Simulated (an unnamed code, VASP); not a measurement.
**One calculation of I, two programs**

```
I
1.0
     0.00000    2.40409    2.40409
     2.40409    0.00000    2.40409
     2.40409    2.40409    0.00000
I
1
Cartesian
  0.0000 0.0000 0.0000
```

Change from the starting cell: volume scaled by 0.898, to set the pressure.

Alike in both runs: task single point; functional LDA; k mesh 13 × 13 × 13; occupations fermi-dirac, width 0.05 eV; no spin polarisation.

|  | VASP | unnamed code |
| --- | --- | --- |
| version | VASP 6.6.1 | unnamed code |
| potentials or method | VASP PAW LDA potentials, release 64 (I) | PAW with the unnamed code's default frozen-core files, scalar-relativistic |
| plane-wave cutoff (eV) | 500 | 420 |
| valence electrons in the cell | 7 | 17 |

|  | VASP | unnamed code | unnamed code less VASP |
| --- | --- | --- | --- |
| pressure (GPa) | 5.4 | 5.4 | +0.03 |

LDA's correlation is that of Perdew and Zunger in VASP and of Perdew and Wang (1992) in the unnamed code. VASP's potentials hold 7 valence electrons a cell and the unnamed code's 17, so a difference there can come from the potentials and not from the codes.

Spin-orbit coupling is off throughout.

Cost of the runs:

- unnamed code: 2.1 s of wall time on 1 thread of an Arm Neoverse V2, started by `dft run input.yaml --threads 1 --pin off --max-ram 3584MiB --backend cpu --events-out ev --progress --plain --runs-dir out`.

Each time is that of a single run on a host shared with other jobs, which can slow it. A time includes anything else that the run computed. The unnamed code was a development build. These times show the scale of the cost.
